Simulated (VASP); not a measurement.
Wanted: the native input for a VASP 6.6.1 run.

```
Task                   : single point
Functional             : revPBE
Potentials or basis    : VASP PAW PBE potentials, release 64 (Pd)
Cutoff                 : 500 eV
k mesh                 : 6 × 6 × 4
Occupations            : fermi-dirac, width 0.1 eV
Spin                   : collinear spin
Starting moments       : [0.277, 0.277] μB
Dipole correction      : no
Further INCAR settings : ALGO = Normal; EDIFF = 1e-06; NBANDS = 21
```

The structure of Pd lies in POSCAR:

```
Pd
1.0
    2.8095391160      0.0000000000      0.0000000000
    0.0000000000      2.8095391160      0.0000000000
    0.0000000000      0.0000000000      3.9643475213
Pd
2
Direct
    1.0000000000      0.0000000000      0.0000000000
    0.5000000000      0.5000000000      0.5000000000
```

One way to write it, as run:

INCAR

```
SYSTEM = Pd
  PREC = Accurate
  ENCUT = 500
  EDIFF = 1E-6
  ISMEAR = -1
  SIGMA = 0.1
  LREAL = .False.
  LASPH = .True.
  NELM = 200
  ALGO = Normal
  ISIF = 2
  LWAVE = .False.
  LCHARG = .False.
  ISPIN = 2
  MAGMOM = 0.277 0.277
  LORBIT = 11
  LMAXMIX = 4
  GGA = RE
  NBANDS = 21
  GGA_COMPAT = .False.
```

KPOINTS

```
regular mesh
0
Gamma
  6 6 4
  0 0 0
```

Potentials or basis: VASP PAW PBE potentials, release 64 (Pd).

Launch:

```console
$ cat potpaw_PBE.64/Pd/POTCAR > POTCAR
$ mpirun -np 1 vasp_std > vasp.out
```

Results of the run:

```json
{
 "Pressure": "0.0 GPa",
 "Band gap on the k mesh": "zero (filled and empty bands overlap)",
 "Net moment": "0.00 μB per cell",
 "Valence electrons inside the program's atomic spheres": "Pd 9.33"
}
```

Caveat: the k points lie up to 0.40 Å⁻¹ apart, too coarse for converged energies and pressures of a metal; the PAW data sets were made with another functional, which shifts forces and pressure a little.

It took 30 s on 1 thread of Intel Xeon 8481C, on a shared host, peak memory 0.16 GiB.
